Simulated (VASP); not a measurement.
A run of VASP 6.6.1 is set up as follows.

INCAR

```
PREC = Accurate
ENCUT = 600
EDIFF = 1E-6
ISMEAR = 0
SIGMA = 0.15
LREAL = F
LASPH = T
NELM = 200
ALGO = Normal
ISIF = 2
LWAVE = F
LCHARG = F
GGA = PE
NBANDS = 32
GGA_COMPAT = F
LMAXMIX = 6
```

Contents of KPOINTS:

```
regular mesh
0
Gamma
  3 3 2
```

Contents of POSCAR:

```
K2NaLaN2
1.0
    5.3863112339     -3.4297883943     -0.7269314363
    5.3863112339      3.4297883943     -0.7269314363
   -4.7033347164      0.0000000000      4.5542649201
K Na La N
2 1 1 2
Direct
    0.0000000000      0.0000000000      0.0000000000
    0.0000000000      0.0000000000      0.5000000000
    0.5000000000      0.5000000000      0.0000000000
    0.5000000000      0.5000000000      0.5000000000
    0.0000000000      0.5000000000      0.0000000000
    0.5000000000      0.0000000000      0.0000000000
```

Potentials or basis: VASP PAW PBE potentials, release 64 (K_sv, Na_pv, La, N).

The run is started by

```sh
$ cat potpaw_PBE.64/K_sv/POTCAR potpaw_PBE.64/Na_pv/POTCAR potpaw_PBE.64/La/POTCAR potpaw_PBE.64/N/POTCAR > POTCAR
$ mpirun -np 1 vasp_std > vasp.out
```

(1) What does it give for the pressure?

(2) Estimate the band gap on the k mesh.

Results:

(1) 0.2 GPa.

(2) zero (bands 23 and 24 overlap by 0.39 eV).

Caveat: the k points lie up to 0.48 Å⁻¹ apart; semilocal functionals underestimate gaps, and a narrow one can read as zero; spin-orbit coupling is left out, which moves the levels of the heavy elements.

The PBE single point behind this (6 atoms in its input) needed 2.4 min (wall time) on one MPI rank of Intel Xeon 8481C. The host was shared, so the time is rough.
